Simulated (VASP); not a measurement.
## WS2: single point with PBEsol

WS2:

```
CELL_PARAMETERS angstrom
0.00000 -5.45125 0.00000
4.72092 -2.72562 0.00000
0.00000 -1.81708 6.38498
ATOMIC_POSITIONS crystal
W 0.66599 0.66667 0.00202
W 0.33266 0.33333 0.00202
W 0.99933 0.00000 0.00202
S 0.25085 0.66667 0.24744
S 0.91752 0.33333 0.24744
S 0.58419 0.00000 0.24744
S 0.41445 0.66667 0.75665
S 0.08112 0.33333 0.75665
S 0.74778 0.00000 0.75665
```

```
Program                : VASP 6.6.1
Task                   : single point
Functional             : PBEsol
Potentials or basis    : VASP PAW PBE potentials, release 64 (W_sv, S)
Cutoff                 : 500 eV
k mesh                 : 6 × 6 × 4
Occupations            : gaussian, width 0.02 eV
Spin                   : no spin polarisation
Dipole correction      : no
Further INCAR settings : ALGO = Normal; EDIFF = 1e-06; NBANDS = 49
```

The pressure is 0.1 GPa, the largest force is 0.022 eV/Å and the band gap on the k mesh is 1.17 eV.

Forces in eV/Å, atoms in the order of the input:
```
W    0.000  0.000  0.000
W    0.000  0.000  0.000
W    0.000  0.000  0.000
S    0.000  0.000  0.022
S    0.000  0.000  0.022
S    0.000  0.000  0.022
S    0.000  0.000 -0.022
S    0.000  0.000 -0.022
S    0.000  0.000 -0.022
```

Levels at points of the mesh, in eV from the valence-band top:
```tsv
k point	band 35	band 36	band 37	band 38	band 39	band 40	band 41	band 42	band 43	band 44
(0.00, 0.00, 0.00)	-2.09	-1.68	-1.11	-0.51	-0.51	1.43	1.43	2.44	2.44	2.69
(0.50, 0.00, 0.00)	-1.79	-1.64	-1.56	-1.40	-1.40	1.36	1.36	2.29	2.29	2.51
(0.00, 0.50, 0.00)	-1.65	-1.65	-1.42	-1.41	-1.41	1.17	1.17	2.32	2.32	2.48
(0.00, 0.00, 0.50)	-2.07	-2.07	-0.51	-0.51	0.00	1.43	1.43	2.50	2.50	2.61
(0.50, 0.00, 0.50)	-1.98	-1.77	-1.42	-1.40	-1.40	1.67	1.67	2.31	2.31	2.48
(0.00, 0.50, 0.50)	-2.04	-1.64	-1.56	-1.41	-1.41	1.80	1.80	2.40	2.40	2.51
```

Wall time 6.9 min on 1 thread of Oxide Virtual Turin-like Processor (shared host), peak memory 0.38 GiB.

Caveat: the PAW data sets were made with another functional, which shifts forces and pressure a little; spin-orbit coupling is left out, which moves the levels of the heavy elements; this functional lacks dispersion, which binds layers or chains, so the pressure and a relaxed spacing across them are unreliable. A k mesh can miss the band edges.
